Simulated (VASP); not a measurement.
# K (a cell with a defect) in VASP: relaxation of the atoms with PBE

Aim: the relaxation of the atoms of K (a cell with a defect) with PBE.

All numbers are computed with VASP 6.6.1; they aren't measurements. Logs are shortened: lines on timing, memory, paths and dates and some standing lists are left out, and cuts for length are marked.

### 1 The cell of the first run

The cell holds a defect, 17 atoms: a = 10.460 Å, b = 10.460 Å, c = 10.460 Å, α = 90.00°, β = 90.00°, γ = 90.00°.

### 2 Relaxation of the atoms, PBE

Input file INCAR:

```
SYSTEM = K
ALGO = Normal ; EDIFF = 1E-6
EDIFFG = -0.08 ; ENCUT = 520
GGA = PE ; IBRION = 2
ISIF = 2 ; ISMEAR = -1
LASPH = .TRUE. ; LCHARG = .FALSE.
LREAL = Auto ; LWAVE = .FALSE.
NELM = 60 ; NSW = 45
PREC = Accurate ; SIGMA = 0.05
```

Input file KPOINTS:

```
k-points
0
G
  1 1 1
  0 0 0
```

Input file POSCAR:

```
K
1.0
   10.4600000000      0.0000000000      0.0000000000
    0.0000000000     10.4600000000      0.0000000000
    0.0000000000      0.0000000000     10.4600000000
K
17
Direct
    0.0000000000      0.0000000000      0.0000000000
    0.5000000000      0.0000000000      0.0000000000
    0.0000000000      0.5000000000      0.0000000000
    0.0000000000      0.0000000000      0.5000000000
    0.2500000000      0.2500000000      0.2500000000
    0.5000000000      0.5000000000      0.0000000000
    0.5000000000      0.0000000000      0.5000000000
    0.7500000000      0.2500000000      0.2500000000
    0.0000000000      0.5000000000      0.5000000000
    0.2500000000      0.7500000000      0.2500000000
    0.2500000000      0.2500000000      0.7500000000
    0.5000000000      0.5000000000      0.5000000000
    0.7500000000      0.7500000000      0.2500000000
    0.7500000000      0.2500000000      0.7500000000
    0.2500000000      0.7500000000      0.7500000000
    0.7500000000      0.7500000000      0.7500000000
   -0.0017085000      0.6215021000      0.7508919000
```

Potentials or basis: VASP PAW PBE potentials, release 64 (K_sv).

Command:

```bash
$ cat potpaw_PBE.64/K_sv/POTCAR > POTCAR
$ mpirun -np 1 vasp_gam > vasp.out
```

OUTCAR:

```text
SYSTEM = K
   EDIFF = 1E-6
   EDIFFG = -0.08
   ENCUT = 520
   GGA = PE
   IBRION = 2
   ISIF = 2
   ISMEAR = -1
   LASPH = .TRUE.
   LREAL = Auto
   NELM = 60
   NSW = 45
   PREC = Accurate

 ion  position               nearest neighbor table
   1  0.000  0.000  0.000-
   2  0.500  0.000  0.000-
   3  0.000  0.500  0.000-  17 2.90
   4  0.000  0.000  0.500-
   5  0.250  0.250  0.250-
   6  0.500  0.500  0.000-
   7  0.500  0.000  0.500-
   8  0.750  0.250  0.250-
   9  0.000  0.500  0.500-  17 2.92
  10  0.250  0.750  0.250-
  11  0.250  0.250  0.750-
  12  0.500  0.500  0.500-
  13  0.750  0.750  0.250-
  14  0.750  0.250  0.750-
  15  0.250  0.750  0.750-  17 2.96
  16  0.750  0.750  0.750-  17 2.92
  17  0.998  0.622  0.751-   3 2.90   9 2.92  16 2.92  15 2.96

  LATTYP: Found a simple cubic cell.
 ALAT       =    10.4600000000

  Lattice vectors:

 A1 = (  10.4600000000,   0.0000000000,   0.0000000000)
 A2 = (   0.0000000000,  10.4600000000,   0.0000000000)
 A3 = (   0.0000000000,   0.0000000000,  10.4600000000)

Analysis of symmetry for initial positions (statically):
=====================================================================
 Subroutine PRICEL returns:
 Original cell was already a primitive cell.

 Routine SETGRP: Setting up the symmetry group for a
 simple cubic supercell.

 Subroutine GETGRP returns: Found  1 space group operations
 (whereof  1 operations were pure point group operations)
 out of a pool of 48 trial point group operations.

The static configuration has the point symmetry C_1 .

Analysis of symmetry for dynamics (positions and initial velocities):
=====================================================================
 Subroutine PRICEL returns:
 Original cell was already a primitive cell.

 Routine SETGRP: Setting up the symmetry group for a
 simple cubic supercell.

 Subroutine GETGRP returns: Found  1 space group operations
 (whereof  1 operations were pure point group operations)
 out of a pool of 48 trial point group operations.

The dynamic configuration has the point symmetry C_1 .

 Subroutine INISYM returns: Found  1 space group operations
 (whereof  1 operations are pure point group operations),
 and found     1 'primitive' translations

----------------------------------------------------------------------------------------

                                     Primitive cell

  volume of cell :    1144.4453

  direct lattice vectors                    reciprocal lattice vectors
    10.460000000  0.000000000  0.000000000     0.095602294  0.000000000  0.000000000
     0.000000000 10.460000000  0.000000000     0.000000000  0.095602294  0.000000000
     0.000000000  0.000000000 10.460000000     0.000000000  0.000000000  0.095602294

  length of vectors
    10.460000000 10.460000000 10.460000000     0.095602294  0.095602294  0.095602294

  position of ions in fractional coordinates (direct lattice)
     0.000000000  0.000000000  0.000000000
     0.500000000  0.000000000  0.000000000
     0.000000000  0.500000000  0.000000000
     0.000000000  0.000000000  0.500000000
     0.250000000  0.250000000  0.250000000
     0.500000000  0.500000000  0.000000000
[... 9 lines left out ...]
     0.750000000  0.750000000  0.750000000
     0.998291500  0.621502100  0.750891900

  ion indices of the primitive-cell ions
   primitive index   ion index
                 1           1
                 2           2
                 3           3
                 4           4
                 5           5
                 6           6
[... 9 lines left out ...]
                16          16
                17          17

----------------------------------------------------------------------------------------

 KPOINTS: k-points

Automatic generation of k-mesh.
 Grid dimensions read from file:
 generate k-points for:    1    1    1

 Generating k-lattice:

  Cartesian coordinates                     Fractional coordinates (reciprocal lattice)
     0.095602294  0.000000000  0.000000000     1.000000000  0.000000000  0.000000000
     0.000000000  0.095602294  0.000000000     0.000000000  1.000000000  0.000000000
     0.000000000  0.000000000  0.095602294     0.000000000  0.000000000  1.000000000

  Length of vectors
     0.095602294  0.095602294  0.095602294

  Shift w.r.t. Gamma in fractional coordinates (k-lattice)
     0.000000000  0.000000000  0.000000000

 Subroutine IBZKPT returns following result:
 ===========================================

 Found      1 irreducible k-points:

 Following reciprocal coordinates:
            Coordinates               Weight
  0.000000  0.000000  0.000000      1.000000
   k-points           NKPTS =      1   k-points in BZ     NKDIM =      1   number of bands    NBANDS=     91
   number of dos      NEDOS =    301   number of ions     NIONS =     17
   total plane-waves  NPLWV = 512000
   dimension x,y,z NGX =    80 NGY =   80 NGZ =   80
   dimension x,y,z NGXF=   160 NGYF=  160 NGZF=  160
   ions per type =              17
   NGX,Y,Z   is equivalent  to a cutoff of  12.71, 12.71, 12.71 a.u.
   NGXF,Y,Z  is equivalent  to a cutoff of  25.43, 25.43, 25.43 a.u.
 SYSTEM =  K
   PREC   = accura    normal or accurate (medium, high low for compatibility)
   ISTART =      0    job   : 0-new  1-cont  2-samecut
   ICHARG =      2    charge: 1-file 2-atom 10-const
   ISPIN  =      1    spin polarized calculation?
   LNONCOLLINEAR =      F non collinear calculations
   LSORBIT =      F    spin-orbit coupling
   LASPH  =      T    aspherical Exc in radial PAW
   ENCUT  =  520.0 eV  38.22 Ry    6.18 a.u.  19.45 19.45 19.45*2*pi/ulx,y,z
   NELM   =     60;   NELMIN=  2; NELMDL= -5     # of ELM steps
   EDIFF  = 0.1E-05   stopping-criterion for ELM
   LREAL  =      T    real-space projection
   EDIFFG = -.8E-01   stopping-criterion for IOM
   NSW    =     45    number of steps for IOM
   IBRION =      2    ionic relax: 0-MD 1-quasi-New 2-CG
   NFREE  =      1    steps in history (QN), initial steepest desc. (CG)
   ISIF   =      2    stress and relaxation
   ISYM   =      2    0-nonsym 1-usesym 2-fastsym
   POTIM  = 0.5000    time-step for ionic-motion
   TEBEG  =    0.0;   TEEND  =   0.0 temperature during run
   PSTRESS=    0.0 pullay stress
   NELECT =     153.0000    total number of electrons
   NUPDOWN=      -1.0000    fix difference up-down
   EMIN   =  10.00;   EMAX   =-10.00  energy-range for DOS
   EFERMI =   0.00;   METHOD = LEGACY
   ISMEAR =    -1;   SIGMA  =   0.05  broadening in eV -4-tet -1-fermi 0-gaus
   EFERMI_NEDOS =   21; number of points for ismear=-14 and -15
   IALGO  =     38    algorithm
   IMIX   =      4    mixing-type and parameters
     AMIX     =   0.40;   BMIX     =  1.00
     AMIX_MAG =   1.60;   BMIX_MAG =  1.00
  volume/ion in A,a.u.               =      67.32       454.30
  Fermi-wavevector in a.u.,A,eV,Ry     =   0.837093  1.581876  9.533934  0.700724
  Thomas-Fermi vector in A             =   1.950926
   LORBIT       =      0    0 simple, 1 ext, 2 COOP (PROOUT), +10 PAW based schemes
   GGA     = PE    functional components
   LHFCALC =     F    Hartree Fock is set to
   AEXX    =    0.0000 exact exchange contribution
   IVDW    =     0    specifies the selected vdW correction
   LEPSILON=     F    determine dielectric tensor
   LRPA    =     F    only Hartree local field effects (RPA)
 conjugate gradient relaxation of ions
 non-spin polarized calculation
  energy-cutoff  :      520.00
  volume of cell :     1144.45
 maximum number of plane-waves:     15516
 NGX is ok and might be reduce to    80
   NGX = 39   NGY = 39   NGZ = 39

--------------------------------------- Ionic step        1  -------------------------------------------

 number of electron     152.9999969 magnetization

 Free energy of the ion-electron system (eV)
  ---------------------------------------------------
  ext. energy  EPLUGINS =         0.00000000
  ---------------------------------------------------
  free energy    TOTEN  =       -14.07580308 eV

  energy without entropy =      -13.75786057  energy(sigma->0) =      -13.91683183

------------------------ aborting loop because EDIFF is reached ----------------------------------------

  FORCE on cell =-STRESS in cart. coord.  units (eV):
  Direction    XX          YY          ZZ          XY          YZ          ZX
  --------------------------------------------------------------------------------------
  -------------------------------------------------------------------------------------
  Total        5.9228275      2.5363592      6.2817668     -0.0894127     -0.0499883      0.0010201
  in kB        8.2917197      3.5508006      8.7942203     -0.1251741     -0.0699816      0.0014281
  external PRESSURE =       6.8789135 kB  Pullay stress =       0.0000000 kB

 VOLUME and BASIS-vectors are now :
 -----------------------------------------------------------------------------
  energy-cutoff  :      520.00
  volume of cell :     1144.45
      direct lattice vectors                 reciprocal lattice vectors
    10.460000000  0.000000000  0.000000000     0.095602294  0.000000000  0.000000000
     0.000000000 10.460000000  0.000000000     0.000000000  0.095602294  0.000000000
     0.000000000  0.000000000 10.460000000     0.000000000  0.000000000  0.095602294
[... 375 lines left out ...]
      7.23344      8.21053      7.84656        -0.010359      0.067724     -0.003935
     10.42606      6.50708      7.86408         0.030298      0.032665     -0.023367
 -----------------------------------------------------------------------------------
    total drift:                                0.006164      0.016613     -0.007535

  FREE ENERGIE OF THE ION-ELECTRON SYSTEM (eV)
  ---------------------------------------------------
  free  energy   TOTEN  =       -15.5160895804 eV

  energy  without entropy=      -15.1880814977  energy(sigma->0) =      -15.35208554

--------------------------------------- Ionic step        9  -------------------------------------------

 number of electron     152.9999995 magnetization

 Free energy of the ion-electron system (eV)
  ---------------------------------------------------
  ext. energy  EPLUGINS =         0.00000000
  ---------------------------------------------------
  free energy    TOTEN  =       -15.52832714 eV

  energy without entropy =      -15.19980052  energy(sigma->0) =      -15.36406383

 E-fermi :   0.4127     XC(G=0):  -5.8561

 val. band max:       -0.6349203286   @ k =   0.0000   0.0000   0.0000
 cond. band min:       0.4448703559   @ k =   0.0000   0.0000   0.0000
 fundamental gap:      1.0797906845
 Fermi energy:         0.4126949294

 k-point     1 :       0.0000    0.0000    0.0000
  band No.  band energies     occupation
      1     -32.4221      2.00000
      2     -32.0722      2.00000
      3     -32.0671      2.00000
      4     -32.0647      2.00000
      5     -32.0568      2.00000
      6     -32.0077      2.00000
[... 80 lines left out ...]
     87       0.7621      0.00184
     88       1.4325      0.00000
 [bands above 88 left out]

------------------------ aborting loop because EDIFF is reached ----------------------------------------

  FORCE on cell =-STRESS in cart. coord.  units (eV):
  Direction    XX          YY          ZZ          XY          YZ          ZX
  --------------------------------------------------------------------------------------
  -------------------------------------------------------------------------------------
  Total        3.9598226      2.8010111      4.0799311     -0.0347302     -0.0253451      0.0010119
  in kB        5.5435920      3.9213026      5.7117391     -0.0486208     -0.0354822      0.0014166
  external PRESSURE =       5.0588779 kB  Pullay stress =       0.0000000 kB

 VOLUME and BASIS-vectors are now :
 -----------------------------------------------------------------------------
  energy-cutoff  :      520.00
  volume of cell :     1144.45
      direct lattice vectors                 reciprocal lattice vectors
    10.460000000  0.000000000  0.000000000     0.095602294  0.000000000  0.000000000
     0.000000000 10.460000000  0.000000000     0.000000000  0.095602294  0.000000000
     0.000000000  0.000000000 10.460000000     0.000000000  0.000000000  0.095602294
[... 5 lines left out ...]
      0.00276      4.89453      0.59172         0.001911     -0.066103      0.037091
     10.45889     10.44058      5.24476         0.000525     -0.010884     -0.001158
      2.77625      2.46622      2.61755        -0.021738     -0.003508     -0.000032
      5.23056      5.21368      0.02048        -0.000153      0.000430      0.001331
[... 9 lines left out ...]
      7.24370      8.19182      7.84552        -0.003074      0.055651     -0.002318
     10.43586      6.50960      7.85812         0.016532      0.019943     -0.016444
 -----------------------------------------------------------------------------------
    total drift:                                0.001508      0.005311      0.001962

  FREE ENERGIE OF THE ION-ELECTRON SYSTEM (eV)
  ---------------------------------------------------
  free  energy   TOTEN  =       -15.5283271447 eV

  energy  without entropy=      -15.1998005173  energy(sigma->0) =      -15.36406383

 reached required accuracy - stopping structural energy minimisation
```

Run time: 16 min. Hardware: 1 thread of Intel Xeon 6975P-C (Granite Rapids), shared host; peak memory 0.98 GiB.

Results:

* Free energy: -15.5283 eV
* Energy gained by relaxing: 85.4 meV/atom
* Ionic steps: 9
* Pressure after relaxing: 0.5 GPa
* Largest force after relaxing: 0.076 eV/Å

Forces in eV/Å, atoms in the order of the input:
```
K    0.001 -0.009  0.002
K    0.004  0.009 -0.014
K    0.002 -0.066  0.037
K    0.001 -0.011 -0.001
K   -0.022 -0.004  0.000
K    0.000  0.000  0.001
K    0.004  0.009  0.015
K    0.019 -0.001 -0.001
K    0.001 -0.054 -0.019
K   -0.001 -0.001  0.000
K    0.006  0.008  0.000
K    0.001  0.000  0.000
K   -0.002 -0.002 -0.001
K   -0.007  0.004  0.000
K   -0.019  0.043 -0.001
K   -0.003  0.056 -0.002
K    0.017  0.020 -0.016
```

The path:
| step | energy change (eV) | largest force (eV/Å) | pressure (GPa) |
| --- | --- | --- | --- |
| 1 | 0.0000 | 1.1841 | 0.69 |
| 2 | -0.2343 | 1.0428 | 0.65 |
| 3 | -0.7869 | 0.6920 | 0.57 |
| 4 | -1.3289 | 0.1876 | 0.52 |
| 5 | -1.3606 | 0.1940 | 0.54 |
| 6 | -1.3823 | 0.1663 | 0.53 |
| 7 | -1.4315 | 0.0883 | 0.52 |
| 8 | -1.4403 | 0.1128 | 0.51 |
| 9 | -1.4525 | 0.0758 | 0.51 |

Final structure:
```
K
1.0
    10.46000    0.00000    0.00000
     0.00000   10.46000    0.00000
     0.00000    0.00000   10.46000
K
17
Cartesian
  10.4594 10.4400 10.4448
  5.2261 0.1356 0.1485
  0.0028 4.8945 0.5917
  10.4589 10.4406 5.2448
  2.7763 2.4662 2.6175
  5.2306 5.2137 0.0205
  5.2258 0.1362 5.0801
  7.6869 2.4683 2.6171
  0.0051 4.8919 4.6350
  2.6412 7.8644 2.6146
  2.5996 2.6316 7.8452
  5.2305 5.2131 5.2081
  7.8210 7.8630 2.6147
  7.8635 2.6331 7.8454
  3.2151 8.1872 7.8426
  7.2437 8.1918 7.8455
  10.4359 6.5096 7.8581
```

Levels at points of the mesh, in eV from the Fermi level:
| k point | band 71 | band 72 | band 73 | band 74 | band 75 | band 76 | band 77 | band 78 | band 79 | band 80 |
| --- | --- | --- | --- | --- | --- | --- | --- | --- | --- | --- |
| (0.00, 0.00, 0.00) | -1.17 | -1.06 | -1.06 | -1.05 | -1.05 | 0.03 | 0.03 | 0.04 | 0.05 | 0.11 |

Caveat: the k points lie up to 0.60 Å⁻¹ apart; the relaxation stopped at a loose force limit of 0.08 eV/Å, so its end isn't a converged minimum.
